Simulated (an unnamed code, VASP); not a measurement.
# CsCl in VASP and in the unnamed code

The input POSCAR:

```
CsCl
1.0
    0.0000000000      3.7662089423      4.1279019872
    3.7662089423      0.0000000000      4.1279019872
    3.7662089423      3.7662089423      0.0000000000
Cs Cl
1 1
Direct
    0.0000000000      0.0000000000      0.0000000000
    0.2500000000      0.2500000000      0.2500000000
```

The input INCAR.step1:

```
ALGO = Normal ; EDIFF = 1E-5
ENCUT = 400 ; GGA = PE
GGA_COMPAT = F ; ISIF = 2
ISMEAR = 0 ; LASPH = T
LREAL = F ; LWAVE = T
NBANDS = 15 ; NELM = 120
PREC = Accurate ; SIGMA = 0.01
```

INCAR.step2

```
ALGO = Normal ; EDIFF = 1E-6
ENCUT = 400 ; GGA = PE
GGA_COMPAT = F ; HFSCREEN = 0.2079
ISIF = 2 ; ISMEAR = 0
ISTART = 1 ; LASPH = T
LCHARG = T ; LELF = T
LHFCALC = T ; LREAL = F
LVHAR = T ; LWAVE = F
NBANDS = 15 ; NELM = 120
PREC = Accurate ; PRECFOCK = Normal
SIGMA = 0.01
```

File KPOINTS:

```
k-points
0
Gamma
  4 4 4
```

Input for the unnamed code:

```yaml
crystal:
  lattice:
    - [0.0, 3.7662089423, 4.1279019872]
    - [3.7662089423, 0.0, 4.1279019872]
    - [3.7662089423, 3.7662089423, 0.0]
  atoms:
    - { symbol: Cs, position: [0.0, 0.0, 0.0] }
    - { symbol: Cl, position: [0.25, 0.25, 0.25] }
kpoints:
  mp_grid: { grid: [4, 4, 4] }
  band_path:
    path:
      - [0.0, 0.0, 0.0]
      - [-0.5, -0.5, 0.0]
      - [-0.375, -0.375, 0.25]
      - [-0.375, 0.0, 0.375]
      - [0.0, 0.0, 0.5]
      - [-0.5, -0.25, 0.25]
    npoints: 1
hamiltonian:
  xc: hse06
scf:
  occupations: { method: fixed }
  n_extra_bands: 4
output:
  forces: true
  stress: true
  eigenvalues: true
```

Change from the starting cell: epitaxial_xy strain -3.6%.

Alike in both runs: task single point; functional HSE06; k mesh 4 × 4 × 4; no spin polarisation.

|  | VASP | unnamed code |
| --- | --- | --- |
| version | VASP 6.6.1 | unnamed code |
| potentials or method | VASP PAW PBE potentials, release 64 (Cs_sv, Cl) | plane waves, PAW |
| plane-wave cutoff (eV) | 400 | 420 |
| occupations | gaussian, width 0.01 eV | fixed |
| valence electrons in the cell | 16 | 16 |

```tsv
	VASP	unnamed code	unnamed code less VASP
gap on the k mesh at the Fermi level (eV)	5.52	5.52	+0.001
pressure (GPa)	0.0	0.1	+0.01
traceless stress, the component that is largest in VASP (GPa)	-0.08	-0.08	0.000
```

The unnamed code's warnings: stress exchange threshold loose, stress scf threshold loose.

Neither program's run includes spin-orbit coupling.

How long it took:

- unnamed code: 87 s of wall time on 4 threads (processor not recorded), started by `dft run input.yaml --threads 4 --pin off --max-ram 3686MiB --backend cpu --events-out ev --progress --plain --runs-dir out`.

Each time is that of a single run on a host shared with other jobs, which can slow it. A run may also have computed things that aren't shown. The unnamed code was a development build. These times show the scale of the cost.
